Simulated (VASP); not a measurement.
# TePbS4 (P4/mmm) in VASP: a series of runs

The runs below take TePbS4 through relaxation of cell and atoms, single point, with PBE.

All numbers are computed with VASP 6.6.1; they aren't measurements. Logs are shortened: lines on timing, memory, paths and dates and some standing lists are left out, and cuts for length are marked.

### 1 The cell of the first run

The structure is tetragonal, space group P4/mmm (No. 123). The conventional cell has a = 4.708 Å, b = 4.708 Å, c = 6.795 Å, α = 90.00°, β = 90.00°, γ = 90.00°. Within 3.7 Å of Te (site symmetry 4/mmm) lie 8 S at 2.84 Å. Pb (site symmetry 4/mmm) has 8 S at 2.97 Å within 3.9 Å. S (site symmetry 2mm) has 2 Te at 2.84 Å and 2 Pb at 2.97 Å and 6 S at 3.18 to 3.61 Å within 3.7 Å.

The cell was generated, and may not be a known phase.

### 2 Relaxation of cell and atoms, PBE

Contents of INCAR:

```
ALGO = Normal
EDIFF = 1E-7
EDIFFG = -0.08
ENCUT = 500
GGA = PE
GGA_COMPAT = False
IBRION = 2
ISIF = 3
ISMEAR = 0
LASPH = True
LCHARG = False
LREAL = False
LWAVE = False
NELM = 120
NELMIN = 4
NSW = 36
PREC = Accurate
SIGMA = 0.15
```

Contents of KPOINTS:

```
k-points
0
Gamma
  3 3 2
```

Contents of POSCAR:

```
TePbS4
1.0
    4.7075340200      0.0000000000      0.0000000000
    0.0000000000      4.7075340200      0.0000000000
    0.0000000000      0.0000000000      6.7952100300
Te Pb S
1 1 4
Direct
    0.0000000000      0.0000000000      0.5000000000
    0.5000000000      0.5000000000      0.0000000000
    0.5000000000      0.0000000000      0.2657380100
    0.5000000000      0.0000000000      0.7342619900
    0.0000000000      0.5000000000      0.7342619900
    0.0000000000      0.5000000000      0.2657380100
```

Potentials or basis: VASP PAW PBE potentials, release 64 (Te, Pb_d, S).

Started as:

```console
> cat potpaw_PBE.64/Te/POTCAR potpaw_PBE.64/Pb_d/POTCAR potpaw_PBE.64/S/POTCAR > POTCAR
> mpirun -np 1 vasp_std > vasp.out
```

OUTCAR:

```text
EDIFF = 1E-7
   EDIFFG = -0.08
   ENCUT = 500
   GGA = PE
   IBRION = 2
   ISIF = 3
   ISMEAR = 0
   LASPH = True
   LREAL = False
   NELM = 120
   NELMIN = 4
   NSW = 36
   PREC = Accurate

 ion  position               nearest neighbor table
   1  0.000  0.000  0.500-   3 2.84   4 2.84   5 2.84   6 2.84   5 2.84   6 2.84   3 2.84   4 2.84

   2  0.500  0.500  0.000-   3 2.97   4 2.97   5 2.97   6 2.97   3 2.97   4 2.97   5 2.97   6 2.97

   3  0.500  0.000  0.266-   1 2.84   1 2.84   2 2.97   2 2.97
   4  0.500  0.000  0.734-   1 2.84   1 2.84   2 2.97   2 2.97
   5  0.000  0.500  0.734-   1 2.84   1 2.84   2 2.97   2 2.97
   6  0.000  0.500  0.266-   1 2.84   1 2.84   2 2.97   2 2.97

  LATTYP: Found a simple tetragonal cell.
 ALAT       =     4.7075340200
 C/A-ratio  =     1.4434755014

  Lattice vectors:

 A1 = (   4.7075340200,   0.0000000000,   0.0000000000)
 A2 = (   0.0000000000,   4.7075340200,   0.0000000000)
 A3 = (   0.0000000000,   0.0000000000,   6.7952100300)

Analysis of symmetry for initial positions (statically):
=====================================================================
 Subroutine PRICEL returns:
 Original cell was already a primitive cell.

 Routine SETGRP: Setting up the symmetry group for a
 simple tetragonal supercell.

 Subroutine GETGRP returns: Found 16 space group operations
 (whereof 16 operations were pure point group operations)
 out of a pool of 16 trial point group operations.

The static configuration has the point symmetry D_4h.

Analysis of symmetry for dynamics (positions and initial velocities):
=====================================================================
 Subroutine PRICEL returns:
 Original cell was already a primitive cell.

 Routine SETGRP: Setting up the symmetry group for a
 simple tetragonal supercell.

 Subroutine GETGRP returns: Found 16 space group operations
 (whereof 16 operations were pure point group operations)
 out of a pool of 16 trial point group operations.

The dynamic configuration has the point symmetry D_4h.

 Subroutine INISYM returns: Found 16 space group operations
 (whereof 16 operations are pure point group operations),
 and found     1 'primitive' translations

----------------------------------------------------------------------------------------

                                     Primitive cell

  volume of cell :     150.5878

  direct lattice vectors                    reciprocal lattice vectors
     4.707534020  0.000000000  0.000000000     0.212425443  0.000000000  0.000000000
     0.000000000  4.707534020  0.000000000     0.000000000  0.212425443  0.000000000
     0.000000000  0.000000000  6.795210030     0.000000000  0.000000000  0.147162486

[... 80 lines left out ...]
   POTIM  = 0.5000    time-step for ionic-motion
   TEBEG  =    0.0;   TEEND  =   0.0 temperature during run
   PSTRESS=    0.0 pullay stress
   NELECT =      44.0000    total number of electrons
   NUPDOWN=      -1.0000    fix difference up-down
   EMIN   =  10.00;   EMAX   =-10.00  energy-range for DOS
   EFERMI =   0.00;   METHOD = LEGACY
   ISMEAR =     0;   SIGMA  =   0.15  broadening in eV -4-tet -1-fermi 0-gaus
   EFERMI_NEDOS =   21; number of points for ismear=-14 and -15
   IALGO  =     38    algorithm
   IMIX   =      4    mixing-type and parameters
     AMIX     =   0.40;   BMIX     =  1.00
     AMIX_MAG =   1.60;   BMIX_MAG =  1.00
  volume/ion in A,a.u.               =      25.10       169.37
  Fermi-wavevector in a.u.,A,eV,Ry     =   1.086332  2.052869 16.056460  1.180117
  Thomas-Fermi vector in A             =   2.222466
   LORBIT       =      0    0 simple, 1 ext, 2 COOP (PROOUT), +10 PAW based schemes
   GGA     = PE    functional components
   LHFCALC =     F    Hartree Fock is set to
   AEXX    =    0.0000 exact exchange contribution
   IVDW    =     0    specifies the selected vdW correction
   LEPSILON=     F    determine dielectric tensor
   LRPA    =     F    only Hartree local field effects (RPA)
 conjugate gradient relaxation of ions
 non-spin polarized calculation
 Gauss-broadening in eV      SIGMA  =   0.15
  energy-cutoff  :      500.00
  volume of cell :      150.59
 maximum number of plane-waves:      3841
 NGX is ok and might be reduce to    36

--------------------------------------- Ionic step        1  -------------------------------------------

 number of electron      44.0000005 magnetization

 Free energy of the ion-electron system (eV)
  ---------------------------------------------------
  ext. energy  EPLUGINS =         0.00000000
  ---------------------------------------------------
  free energy    TOTEN  =       -21.29869100 eV

  energy without entropy =      -21.22504590  energy(sigma->0) =      -21.26186845

------------------------ aborting loop because EDIFF is reached ----------------------------------------

  FORCE on cell =-STRESS in cart. coord.  units (eV):
  Direction    XX          YY          ZZ          XY          YZ          ZX
  --------------------------------------------------------------------------------------
  -------------------------------------------------------------------------------------
  Total       -0.8501358     -0.8501358      0.2988503      0.0000000      0.0000000     -0.0000000
  in kB       -9.0450109     -9.0450109      3.1796141      0.0000000      0.0000000     -0.0000000
  external PRESSURE =      -4.9701359 kB  Pullay stress =       0.0000000 kB
[... 101 lines left out ...]
  FREE ENERGIE OF THE ION-ELECTRON SYSTEM (eV)
  ---------------------------------------------------
  free  energy   TOTEN  =       -21.3703980306 eV

  energy  without entropy=      -21.3079809628  energy(sigma->0) =      -21.33918950

[... ionic steps 4 to 12 ...]

--------------------------------------- Ionic step       13  -------------------------------------------

 number of electron      43.9999998 magnetization

------------------------ aborting loop because EDIFF is reached ----------------------------------------
[... 75 lines left out ...]
--------------------------------------- Ionic step       15  -------------------------------------------

 number of electron      43.9999999 magnetization

 Free energy of the ion-electron system (eV)
  ---------------------------------------------------
  ext. energy  EPLUGINS =         0.00000000
  ---------------------------------------------------
  free energy    TOTEN  =       -21.62506264 eV

  energy without entropy =      -21.61611420  energy(sigma->0) =      -21.62058842

 E-fermi :   5.1931     XC(G=0):  -9.3862

 val. band max:        5.0415936052   @ k =   0.0000   0.0000   0.5000
 cond. band min:       5.3407640578   @ k =   0.0000   0.0000   0.0000
 fundamental gap:      0.2991704526
 Fermi energy:         5.1931302215

 k-point     1 :       0.0000    0.0000    0.0000
  band No.  band energies     occupation
      1     -11.5888      2.00000
      2     -11.5350      2.00000
      3     -11.4951      2.00000
      4     -11.4951      2.00000
      5     -11.4807      2.00000
      6      -9.6828      2.00000
[... 196 lines left out ...]
  FREE ENERGIE OF THE ION-ELECTRON SYSTEM (eV)
  ---------------------------------------------------
  free  energy   TOTEN  =       -21.6250626422 eV

  energy  without entropy=      -21.6161141970  energy(sigma->0) =      -21.62058842

 reached required accuracy - stopping structural energy minimisation
```

OSZICAR:

```text
N       E                     dE             d eps       ncg     rms          rms(c)
DAV:   1     0.376033061819E+03    0.37603E+03   -0.18780E+04   312   0.152E+03
DAV:   2     0.195061279623E+02   -0.35653E+03   -0.34833E+03   372   0.358E+02
DAV:   3    -0.207014276996E+02   -0.40208E+02   -0.39560E+02   398   0.125E+02
[... 191 lines left out ...]
DAV:   5    -0.216250610495E+02    0.21199E-04   -0.99697E-05   438   0.610E-02    0.115E-01
DAV:   6    -0.216250607367E+02    0.31281E-06   -0.29546E-05   408   0.420E-02    0.141E-02
DAV:   7    -0.216250625479E+02   -0.18112E-05   -0.84598E-06   446   0.209E-02    0.124E-02
DAV:   8    -0.216250627162E+02   -0.16833E-06   -0.43683E-07   342   0.377E-03    0.415E-03
DAV:   9    -0.216250626422E+02    0.73997E-07   -0.12997E-07   206   0.214E-03
  15 F= -.21625063E+02 E0= -.21620588E+02  d E =-.290133E-02
```

Wall time 5.3 min (1 thread of Intel Xeon 8481C, shared host); peak memory 0.26 GiB.

Results:

| Item | Value |
| --- | --- |
| Free energy | -21.6251 eV |
| Relaxed volume | 24.76 Å³/atom |
| Relaxed cell | a = 4.398 Å, b = 4.398 Å, c = 7.680 Å, α = 90.00°, β = 90.00°, γ = 90.00° |
| Space group after relaxing (to 0.1 Å) | P4/mmm (No. 123) |
| Energy gained by relaxing | 54.4 meV/atom |
| Ionic steps | 15 |
| Pressure after relaxing | 0.1 GPa |
| Largest force after relaxing | 0.014 eV/Å |
| Band gap on the k mesh | zero (bands 22 and 23 overlap by 1.12 eV) |

Forces in eV/Å, atoms in the order of the input:
```
Te   0.000  0.000  0.000
Pb   0.000  0.000  0.000
S    0.000  0.000  0.014
S    0.000  0.000 -0.014
S    0.000  0.000 -0.014
S    0.000  0.000  0.014
```

Stress tensor (GPa, compression positive):
```
0.20 0.00 0.00
0.00 0.20 0.00
0.00 0.00 0.04
```

The path:
```
step  energy change (eV)  largest force (eV/Å)  pressure (GPa)  volume (Å³)
   1              0.0000                0.4565           -0.50       150.59
   2             -0.0439                0.3017            0.18       148.89
   3             -0.0717                0.0469            1.32       146.42
   4             -0.1027                0.1034            0.72       147.96
   5             -0.1278                0.4283           -0.79       152.49
   6             -0.1330                0.3524           -0.43       151.20
   7             -0.1671                0.4075           -0.60       151.76
   8             -0.2610                0.3848           -0.92       153.07
   9              0.0512                0.3043           -1.94       153.96
  10             -0.2621                0.3847           -1.05       153.25
  11             -0.2980                0.2995            0.04       149.63
  12             -0.3017                0.2613            0.56       148.09
  13             -0.3198                0.1076            0.05       148.95
  14             -0.3235                0.0010           -0.28       149.57
  15             -0.3264                0.0143            0.15       148.55
```

Final structure:
```
CELL_PARAMETERS angstrom
4.39791 0.00000 0.00000
0.00000 4.39791 0.00000
0.00000 0.00000 7.68031
ATOMIC_POSITIONS crystal
Te 0.00000 0.00000 0.50000
Pb 0.50000 0.50000 0.00000
S 0.50000 0.00000 0.27418
S 0.50000 0.00000 0.72582
S 0.00000 0.50000 0.72582
S 0.00000 0.50000 0.27418
```

Caveat: the k points lie up to 0.48 Å⁻¹ apart in the final cell, too coarse for converged energies and pressures of a metal; spin-orbit coupling is left out, which moves the levels of the heavy elements.

### 3 Single point, PBE

This run uses another cell than the first one, of 28.18 Å³/atom.

Contents of INCAR:

```
  ALGO = Normal
  EDIFF = 1E-6
  ENCUT = 500
  GGA = PE
  GGA_COMPAT = F
  ISIF = 2
  ISMEAR = 0
  LASPH = T
  LCHARG = F
  LREAL = F
  LWAVE = F
  NBANDS = 31
  NELM = 120
  PREC = Accurate
  SIGMA = 0.15
```

KPOINTS is that of step 2.

Contents of POSCAR:

```
TePbS4
1.0
    4.0125831721      0.0000000000      0.0000000000
    0.0000000000      4.0125831721      0.0000000000
    0.0000000000      0.0000000000     10.4998070025
Te Pb S
1 1 4
Direct
    0.5000000000      0.5000000000      0.5000000000
    0.0000000000      0.0000000000      0.0000000000
    0.0000000000      0.0000000000      0.5980802086
    0.5000000000      0.5000000000      0.1024769463
    0.5000000000      0.5000000000      0.8975230537
    0.0000000000      0.0000000000      0.4019197914
```

Potentials or basis: VASP PAW PBE potentials, release 64 (Te, Pb_d, S).

Started as:

```console
> cat potpaw_PBE.64/Te/POTCAR potpaw_PBE.64/Pb_d/POTCAR potpaw_PBE.64/S/POTCAR > POTCAR
> mpirun -np 1 vasp_std > vasp.out
```

Wall time 36 s (1 thread of Intel Xeon 8481C, shared host); peak memory 0.26 GiB.

It converged, with:

| Quantity | Value |
| --- | --- |
| Free energy | -22.0324 eV |
| Pressure | -0.2 GPa |
| Largest force | 0.165 eV/Å |
| Band gap on the k mesh | zero (bands 22 and 23 overlap by 0.48 eV) |

Forces on the atoms (eV/Å):
```
Te   0.000  0.000  0.000
Pb   0.000  0.000  0.000
S    0.000  0.000 -0.165
S    0.000  0.000 -0.105
S    0.000  0.000  0.105
S    0.000  0.000  0.165
```

Stress tensor (GPa, compression positive):
```
-0.13  0.00  0.00
 0.00 -0.13  0.00
 0.00  0.00 -0.43
```

Levels at points of the mesh, in eV from the Fermi level:
| k point | band 19 | band 20 | band 21 | band 22 | band 23 | band 24 | band 25 | band 26 |
| --- | --- | --- | --- | --- | --- | --- | --- | --- |
| (0.00, 0.00, 0.00) | -0.87 | -0.87 | -0.48 | -0.48 | 0.90 | 1.62 | 1.98 | 1.98 |
| (0.00, 0.00, 0.50) | -0.79 | -0.79 | -0.56 | -0.56 | 1.25 | 1.98 | 1.98 | 2.00 |

Caveat: the k points lie up to 0.52 Å⁻¹ apart; semilocal functionals underestimate gaps, and a narrow one can read as zero; spin-orbit coupling is left out, which moves the levels of the heavy elements.

The gap in the log of VASP goes by the Fermi energy; the results here count the filled bands.